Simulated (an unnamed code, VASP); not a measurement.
Cs2BN2: VASP beside the unnamed code

The input INCAR:

```
PREC = Accurate ; ENCUT = 600
EDIFF = 1E-6 ; ISMEAR = 0
SIGMA = 0.1 ; LREAL = False
LASPH = True ; NELM = 200
ALGO = Normal ; ISIF = 2
LWAVE = False ; LCHARG = False
ISPIN = 2 ; MAGMOM = 0 0 0 1 1
LORBIT = 11 ; GGA = PE
NBANDS = 28 ; GGA_COMPAT = False
```

The input KPOINTS:

```
Automatic mesh
0
Gamma
  4 4 2
```

POSCAR

```
Cs2BN2
1.0
    4.4124358600      0.0000000000      0.0000000000
    0.0000000000      4.4124358600      0.0000000000
    0.0000000000      0.0000000000      8.2092864800
Cs B N
2 1 2
Direct
    0.0000000000      0.0000000000      0.7533951000
    0.0000000000      0.0000000000      0.2466049000
    0.5000000000      0.5000000000      0.5000000000
    0.5000000000      0.5000000000      0.3216734300
    0.5000000000      0.5000000000      0.6783265700
```

Input for the unnamed code:

```yaml
crystal:
  lattice:
    - [4.41243586, 0.0, 0.0]
    - [0.0, 4.41243586, 0.0]
    - [0.0, 0.0, 8.20928648]
  atoms:
    - { symbol: Cs, position: [0.0, 0.0, 0.7533951] }
    - { symbol: Cs, position: [0.0, 0.0, 0.2466049] }
    - { symbol: B, position: [0.5, 0.5, 0.5] }
    - { symbol: "N", position: [0.5, 0.5, 0.32167343], spin: 1.0 }
    - { symbol: "N", position: [0.5, 0.5, 0.67832657], spin: 1.0 }
basis:
  ecutwfc: 420
kpoints:
  mp_grid: { grid: [4, 4, 2] }
hamiltonian:
  xc: pbe
scf:
  occupations: { method: gaussian, width: 0.1 }
  lower_state_search: "off"
output:
  forces: true
  stress: true
  eigenvalues: true
  populations: true
magnetization:
  spin_polarized: true
```

Alike in both runs: task single point; functional PBE; k mesh 4 × 4 × 2; occupations gaussian, width 0.1 eV; collinear spin.

|  | VASP | unnamed code |
| --- | --- | --- |
| version | VASP 6.6.1 | unnamed code |
| potentials or method | VASP PAW PBE potentials, release 64 (Cs_sv, B, N) | scalar-relativistic, plane waves, PAW |
| plane-wave cutoff (eV) | 600 | 420 |
| valence electrons in the cell | 31 | 31 |

```csv
,VASP,unnamed code,unnamed code less VASP
gap on the k mesh at the Fermi level (eV),none,none,-
pressure (GPa),-4.6,-4.6,-0.02
"traceless stress, the component that is largest in VASP (GPa)",-7.22,-7.22,+0.006
rms of the force components (eV/Å),1.494,1.501,+0.0069
net moment per atom (μB),0.20,0.20,0.000
size of the moment on the site where the two differ most (μB),0.36,0.27,-0.086
```

Site moments also hang on the region over which each program counts them. Atom by atom the forces differ by 0.007 eV/Å (rms over components). A gap of «none» marks a metal or a gap that the smearing closes.

The k mesh is coarse, so the values compare programs but aren't converged. Spin-orbit coupling is off throughout.

Cost of the runs:

- unnamed code: 9.8 s of wall time on 1 thread of an Arm Neoverse V1, started by `dft run input.yaml --threads 1 --pin off --max-ram 2048MiB --backend cpu --events-out ev --progress --plain --runs-dir out`.

Each time is that of a single run on a shared host, so it is rough. A time includes anything else that the run computed. The unnamed code was a development build.
